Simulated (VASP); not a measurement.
# FeCu (Cmmm) in VASP: notebook

The runs below take FeCu through single point, with PBE.

All numbers are computed with VASP 6.6.1; they aren't measurements. Logs are shortened: lines on timing, memory, paths and dates and some standing lists are left out, and cuts for length are marked.

## 1. The cell of the first run

Symmetry: Cmmm, No. 65, orthorhombic system. Conventional cell: a = 2.877 Å, b = 3.976 Å, c = 4.138 Å, α = 90.00°, β = 90.00°, γ = 90.00°. Fe (site symmetry mmm) has 6 Fe at 2.45 to 2.88 Å and 8 Cu at 2.52 to 2.87 Å within 3.2 Å. Within 3.2 Å of Cu (site symmetry mmm) lie 6 Cu at 2.45 to 2.88 Å and 8 Fe at 2.52 to 2.87 Å.

## 2. Single point, PBE, collinear spin, ferromagnetic start

The input, INCAR:

```
SYSTEM = FeCu
PREC     = Accurate       ! precision mode
ENCUT    = 820            ! plane-wave cutoff, eV
EDIFF    = 1E-6           ! SCF threshold, eV
ISMEAR   = -1             ! smearing method
SIGMA    = 0.03           ! smearing width, eV
LREAL    = .False.        ! projectors in reciprocal space
LASPH    = .True.         ! aspherical terms in the spheres
NELM     = 200            ! most SCF steps
ALGO     = Normal         ! electronic algorithm
ISIF     = 2              ! what is computed and relaxed
LWAVE    = .False.        ! write WAVECAR
LCHARG   = .False.        ! write CHGCAR
ISPIN    = 2              ! spin polarisation
MAGMOM   = 0.65 0         ! initial moments
LORBIT   = 11             ! projections on sites
NUPDOWN  = 0.65           ! fixed moment
LMAXMIX  = 4              ! l up to which the mixer works
GGA      = PE             ! functional
NBANDS   = 28             ! bands
GGA_COMPAT= .False.
```

The input, KPOINTS:

```
Automatic mesh
0
Gamma
  12 12 7
  0 0 0
```

The input, POSCAR:

```
FeCu
1.0
    1.4382720000     -1.9879340000      0.0000000000
    1.4382720000      1.9879340000      0.0000000000
    0.0000000000      0.0000000000      4.1381350000
Fe Cu
1 1
Direct
    0.0000000000      0.0000000000      0.0000000000
    0.5000000000      0.5000000000      0.5000000000
```

Potentials or basis: VASP PAW PBE potentials, release 64 (Fe_sv, Cu_sv_GW).

Started as:

```console
$ cat potpaw_PBE.64/Fe_sv/POTCAR potpaw_PBE.64/Cu_sv_GW/POTCAR > POTCAR
$ mpirun -np 1 vasp_std > vasp.out
```

OUTCAR:

```text
SYSTEM = FeCu
   PREC = Accurate
   ENCUT = 820
   EDIFF = 1E-6
   ISMEAR = -1
   LREAL = .False.
   LASPH = .True.
   NELM = 200
   ISIF = 2
   ISPIN = 2
   LORBIT = 11
   NUPDOWN = 0.65
   GGA = PE

 ion  position               nearest neighbor table
   1  0.000  0.000  0.000-   2 2.52   2 2.52   2 2.52   2 2.52
   2  0.500  0.500  0.500-   1 2.52   1 2.52   1 2.52   1 2.52

  LATTYP: Found a base centered orthorhombic cell.
 ALAT       =     2.8765440000
 B/A-ratio  =     1.3821683242
 C/A-ratio  =     1.4385787250

  Lattice vectors:

 A1 = (   1.4382720000,  -1.9879340000,   0.0000000000)
 A2 = (   1.4382720000,   1.9879340000,   0.0000000000)
 A3 = (   0.0000000000,   0.0000000000,   4.1381350000)

Analysis of symmetry for initial positions (statically):
=====================================================================
 Subroutine PRICEL returns:
 Original cell was already a primitive cell.

 Routine SETGRP: Setting up the symmetry group for a
 base centered orthorhombic supercell.

 Subroutine GETGRP returns: Found  8 space group operations
 (whereof  8 operations were pure point group operations)
 out of a pool of  8 trial point group operations.

The static configuration has the point symmetry D_2h.

Analysis of symmetry for dynamics (positions and initial velocities):
=====================================================================
 Subroutine PRICEL returns:
 Original cell was already a primitive cell.

 Routine SETGRP: Setting up the symmetry group for a
 base centered orthorhombic supercell.

 Subroutine GETGRP returns: Found  8 space group operations
 (whereof  8 operations were pure point group operations)
 out of a pool of  8 trial point group operations.

The dynamic configuration has the point symmetry D_2h.

Analysis of structural, dynamic, and magnetic symmetry:
=====================================================================
 Subroutine PRICEL returns:
 Original cell was already a primitive cell.

 Routine SETGRP: Setting up the symmetry group for a
 base centered orthorhombic supercell.

 Subroutine GETGRP returns: Found  8 space group operations
 (whereof  8 operations were pure point group operations)
 out of a pool of  8 trial point group operations.

The overall configuration has the point symmetry D_2h.

 Subroutine INISYM returns: Found  8 space group operations
 (whereof  8 operations are pure point group operations),
 and found     1 'primitive' translations

----------------------------------------------------------------------------------------

                                     Primitive cell

  volume of cell :      23.6634

  direct lattice vectors                    reciprocal lattice vectors
     1.438272000 -1.987934000  0.000000000     0.347639389 -0.251517405  0.000000000
     1.438272000  1.987934000  0.000000000     0.347639389  0.251517405  0.000000000
     0.000000000  0.000000000  4.138135000     0.000000000  0.000000000  0.241654755

  length of vectors
     2.453672336  2.453672336  4.138135000     0.429085248  0.429085248  0.241654755

  position of ions in fractional coordinates (direct lattice)
     0.000000000  0.000000000  0.000000000
     0.500000000  0.500000000  0.500000000

  ion indices of the primitive-cell ions
   primitive index   ion index
                 1           1
                 2           2

----------------------------------------------------------------------------------------

 KPOINTS: Automatic mesh

Automatic generation of k-mesh.
 Grid dimensions read from file:
 generate k-points for:   12   12    7

 Generating k-lattice:

  Cartesian coordinates                     Fractional coordinates (reciprocal lattice)
     0.028969949 -0.020959784  0.000000000     0.083333333  0.000000000  0.000000000
     0.028969949  0.020959784  0.000000000     0.000000000  0.083333333  0.000000000
     0.000000000  0.000000000  0.034522108     0.000000000  0.000000000  0.142857143

  Length of vectors
     0.035757104  0.035757104  0.034522108

  Shift w.r.t. Gamma in fractional coordinates (k-lattice)
     0.000000000  0.000000000  0.000000000

 Subroutine IBZKPT returns following result:
 ===========================================

 Found    172 irreducible k-points:

 Following reciprocal coordinates:
            Coordinates               Weight
  0.000000  0.000000  0.000000      1.000000
  0.083333  0.000000  0.000000      4.000000
  0.166667 -0.000000  0.000000      4.000000
  0.250000 -0.000000  0.000000      4.000000
  0.333333 -0.000000  0.000000      4.000000
  0.416667 -0.000000  0.000000      4.000000
[... 16 lines left out ...]
  0.500000  0.166667  0.000000      4.000000
 -0.416667  0.166667  0.000000      4.000000
 [... further k-points ...]
   k-points           NKPTS =    172   k-points in BZ     NKDIM =    172   number of bands    NBANDS=     28
   number of dos      NEDOS =    301   number of ions     NIONS =      2
   total plane-waves  NPLWV =  23040
   dimension x,y,z NGX =    24 NGY =   24 NGZ =   40
   dimension x,y,z NGXF=    48 NGYF=   48 NGZF=   80
   ions per type =               1   1
   NGX,Y,Z   is equivalent  to a cutoff of  16.26, 16.26, 16.07 a.u.
   NGXF,Y,Z  is equivalent  to a cutoff of  32.52, 32.52, 32.14 a.u.
 SYSTEM =  FeCu
   PREC   = accura    normal or accurate (medium, high low for compatibility)
   ISTART =      0    job   : 0-new  1-cont  2-samecut
   ICHARG =      2    charge: 1-file 2-atom 10-const
   ISPIN  =      2    spin polarized calculation?
   LNONCOLLINEAR =      F non collinear calculations
   LSORBIT =      F    spin-orbit coupling
   LASPH  =      T    aspherical Exc in radial PAW
   ENCUT  =  820.0 eV  60.27 Ry    7.76 a.u.   5.73  5.73  9.66*2*pi/ulx,y,z
   NELM   =    200;   NELMIN=  2; NELMDL= -5     # of ELM steps
   EDIFF  = 0.1E-05   stopping-criterion for ELM
   LREAL  =      F    real-space projection
   EDIFFG = 0.1E-04   stopping-criterion for IOM
   NSW    =      0    number of steps for IOM
   IBRION =     -1    ionic relax: 0-MD 1-quasi-New 2-CG
   NFREE  =      0    steps in history (QN), initial steepest desc. (CG)
   ISIF   =      2    stress and relaxation
   ISYM   =      2    0-nonsym 1-usesym 2-fastsym
   POTIM  = 0.5000    time-step for ionic-motion
   TEBEG  =    0.0;   TEEND  =   0.0 temperature during run
   PSTRESS=    0.0 pullay stress
   NELECT =      35.0000    total number of electrons
   NUPDOWN=       0.6500    fix difference up-down
   EMIN   =  10.00;   EMAX   =-10.00  energy-range for DOS
   EFERMI =   0.00;   METHOD = LEGACY
   ISMEAR =    -1;   SIGMA  =   0.03  broadening in eV -4-tet -1-fermi 0-gaus
   EFERMI_NEDOS =   21; number of points for ismear=-14 and -15
   IALGO  =     38    algorithm
   IMIX   =      4    mixing-type and parameters
     AMIX     =   0.40;   BMIX     =  1.00
     AMIX_MAG =   1.60;   BMIX_MAG =  1.00
  volume/ion in A,a.u.               =      11.83        79.84
  Fermi-wavevector in a.u.,A,eV,Ry     =   1.865255  3.524822 47.337085  3.479178
  Thomas-Fermi vector in A             =   2.912212
   LORBIT       =     11    0 simple, 1 ext, 2 COOP (PROOUT), +10 PAW based schemes
   GGA     = PE    functional components
   LHFCALC =     F    Hartree Fock is set to
   AEXX    =    0.0000 exact exchange contribution
   IVDW    =     0    specifies the selected vdW correction
   LEPSILON=     F    determine dielectric tensor
   LRPA    =     F    only Hartree local field effects (RPA)
 spin polarized calculation
  energy-cutoff  :      820.00
  volume of cell :       23.66
 maximum number of plane-waves:      1280
   NGX = 11   NGY = 11   NGZ = 19

 number of electron      35.0000025 magnetization       0.6499998

 Free energy of the ion-electron system (eV)
  ---------------------------------------------------
  ext. energy  EPLUGINS =         0.00000000
  ---------------------------------------------------
  free energy    TOTEN  =       -11.32502248 eV

  energy without entropy =      -11.31579338  energy(sigma->0) =      -11.32040793

 E-fermi :   9.7380     XC(G=0): -13.4232

 val. band max:        9.7347649499   @ k =   0.4167   0.3333   0.2857
 cond. band min:       9.2036221319   @ k =   0.1667   0.0833   0.2857
 fundamental gap:     -0.5311428180
 Fermi energy:         9.2031898507

 spin component 1

 k-point     1 :       0.0000    0.0000    0.0000
  band No.  band energies     occupation
      1    -103.0941      1.00000
      2     -77.8228      1.00000
      3     -60.4896      1.00000
      4     -60.4136      1.00000
      5     -60.3813      1.00000
      6     -43.7715      1.00000
[... 20 lines left out ...]
     27      34.5646      0.00000
     28      35.1170      0.00000

 k-point     2 :       0.0833    0.0000    0.0000
  band No.  band energies     occupation
      1    -103.0936      1.00000
      2     -77.8202      1.00000
      3     -60.4890      1.00000
      4     -60.4166      1.00000
      5     -60.3849      1.00000
      6     -43.7868      1.00000
[... 20 lines left out ...]
     27      33.7192      0.00000
     28      36.8166      0.00000

 k-point     3 :       0.1667   -0.0000    0.0000
  band No.  band energies     occupation
      1    -103.0919      1.00000
      2     -77.8130      1.00000
      3     -60.4873      1.00000
      4     -60.4274      1.00000
      5     -60.3910      1.00000
      6     -43.8401      1.00000
[... 616 lines left out ...]
      3     -60.4866      1.00000
      4     -60.4785      1.00000
      5     -60.4178      1.00000
      6     -44.0618      1.00000
[... 20 lines left out ...]
     27      30.9786      0.00000
     28      35.7705      0.00000

 k-point    24 :      -0.4167    0.1667    0.0000
  band No.  band energies     occupation
      1    -103.0839      1.00000
      2     -77.7795      1.00000
      3     -60.4794      1.00000
      4     -60.4793      1.00000
      5     -60.4167      1.00000
      6     -44.0402      1.00000
[... 20 lines left out ...]
     27      31.3751      0.00000
     28      33.7750      0.00000

 [... further k-points ...]

 spin component 2

 k-point     1 :       0.0000    0.0000    0.0000
  band No.  band energies     occupation
      1    -103.1651      1.00000
      2     -76.8526      1.00000
      3     -60.5494      1.00000
      4     -60.4878      1.00000
      5     -60.4571      1.00000
      6     -42.8703      1.00000
[... 20 lines left out ...]
     27      34.4222      0.00000
     28      35.0426      0.00000

 k-point     2 :       0.0833    0.0000    0.0000
  band No.  band energies     occupation
      1    -103.1646      1.00000
      2     -76.8499      1.00000
      3     -60.5489      1.00000
      4     -60.4908      1.00000
      5     -60.4606      1.00000
      6     -42.8807      1.00000
[... 20 lines left out ...]
     27      33.6363      0.00000
     28      36.6848      0.00000

 k-point     3 :       0.1667   -0.0000    0.0000
  band No.  band energies     occupation
      1    -103.1629      1.00000
      2     -76.8425      1.00000
      3     -60.5472      1.00000
      4     -60.5018      1.00000
      5     -60.4666      1.00000
      6     -42.9176      1.00000
[... 616 lines left out ...]
      3     -60.5615      1.00000
      4     -60.5384      1.00000
      5     -60.4929      1.00000
      6     -43.1131      1.00000
[... 20 lines left out ...]
     27      31.0022      0.00000
     28      35.8059      0.00000

 k-point    24 :      -0.4167    0.1667    0.0000
  band No.  band energies     occupation
      1    -103.1549      1.00000
      2     -76.8078      1.00000
      3     -60.5544      1.00000
      4     -60.5391      1.00000
      5     -60.4918      1.00000
      6     -43.0868      1.00000
[... 20 lines left out ...]
     27      31.3497      0.00000
     28      33.8590      0.00000

 [... further k-points ...]

------------------------ aborting loop because EDIFF is reached ----------------------------------------

  FORCE on cell =-STRESS in cart. coord.  units (eV):
  Direction    XX          YY          ZZ          XY          YZ          ZX
  --------------------------------------------------------------------------------------
  -------------------------------------------------------------------------------------
  Total       -1.7132475     -1.2991262     -0.6754172      0.0000000      0.0000000      0.0000000
  in kB     -115.9986837    -87.9598140    -45.7304042      0.0000000      0.0000000      0.0000000
  external PRESSURE =     -83.2296340 kB  Pullay stress =       0.0000000 kB

 VOLUME and BASIS-vectors are now :
 -----------------------------------------------------------------------------
  energy-cutoff  :      820.00
  volume of cell :       23.66
      direct lattice vectors                 reciprocal lattice vectors
     1.438272000 -1.987934000  0.000000000     0.347639389 -0.251517405  0.000000000
     1.438272000  1.987934000  0.000000000     0.347639389  0.251517405  0.000000000
     0.000000000  0.000000000  4.138135000     0.000000000  0.000000000  0.241654755

 POSITION                                       TOTAL-FORCE (eV/Angst)
 -----------------------------------------------------------------------------------
      0.00000      0.00000      0.00000         0.000000      0.000000      0.000000
      1.43827      0.00000      2.06907         0.000000      0.000000      0.000000
 -----------------------------------------------------------------------------------
    total drift:                                0.000000      0.000000     -0.000000

  FREE ENERGIE OF THE ION-ELECTRON SYSTEM (eV)
  ---------------------------------------------------
  free  energy   TOTEN  =       -11.3250224836 eV

  energy  without entropy=      -11.3157933773  energy(sigma->0) =      -11.32040793

 total charge

# of ion       s       p       d       f       tot
--------------------------------------------------
    1        2.170   6.018   5.544   0.000  13.732
    2        2.299   6.427   8.860   0.004  17.591
--------------------------------------------------
tot          4.469  12.446  14.405   0.004  31.324

 magnetization (x)

# of ion       s       p       d       f       tot
--------------------------------------------------
    1       -0.002  -0.006   0.811   0.000   0.803
    2       -0.009  -0.033  -0.052  -0.000  -0.094
--------------------------------------------------
tot         -0.010  -0.039   0.759  -0.000   0.709
```

Run time: 6.9 min. Hardware: 1 thread of Intel Xeon Platinum 8488C (Sapphire Rapids), shared host; peak memory 0.48 GiB.

Results:

| Quantity | Value |
| --- | --- |
| Free energy | -11.3250 eV |
| Pressure | -8.3 GPa |
| Net moment | 0.65 μB per cell |
| Site moments | Fe +0.80; Cu -0.09 μB |
| Valence electrons inside the program's atomic spheres | Fe 13.73; Cu 17.59 |

Caveat: the stress differs along the axes, from -12 to -5 GPa; the total moment is fixed, so each spin has its own Fermi level and the state may be an excited one.

## 3. Single point, PBE, collinear spin, ferromagnetic start

The input, INCAR:

```
SYSTEM = FeCu
ALGO = Normal
EDIFF = 1E-6
ENCUT = 820
GGA = PE
GGA_COMPAT = .FALSE.
ISIF = 2
ISMEAR = -1
ISPIN = 2
LASPH = .TRUE.
LCHARG = .FALSE.
LMAXMIX = 4
LORBIT = 11
LREAL = .FALSE.
LWAVE = .FALSE.
MAGMOM = 1.31 0
NBANDS = 28
NELM = 200
NUPDOWN = 1.31
PREC = Accurate
SIGMA = 0.03
```

The input, KPOINTS:

```
k-points
0
G
  12 12 7
  0 0 0
```

POSCAR is that of step 2.

Potentials or basis: VASP PAW PBE potentials, release 64 (Fe_sv, Cu_sv_GW).

Started as:

```console
$ cat potpaw_PBE.64/Fe_sv/POTCAR potpaw_PBE.64/Cu_sv_GW/POTCAR > POTCAR
$ mpirun -np 1 vasp_std > vasp.out
```

Run time: 3.3 min. Hardware: 1 thread of Intel Xeon Platinum 8488C (Sapphire Rapids), shared host; peak memory 0.48 GiB.

The run converged. Its results:

* Free energy: -11.5245 eV
* Pressure: -7.3 GPa
* Net moment: 1.31 μB per cell
* Site moments: Fe +1.46; Cu -0.08 μB
* Valence electrons inside the program's atomic spheres: Fe 13.73; Cu 17.59

Stress tensor (GPa, compression positive):
```
-7.63  0.00  0.00
 0.00 -9.01  0.00
 0.00  0.00 -5.20
```

Caveat: the cell stands under tension; the total moment is fixed, so each spin has its own Fermi level and the state may be an excited one.
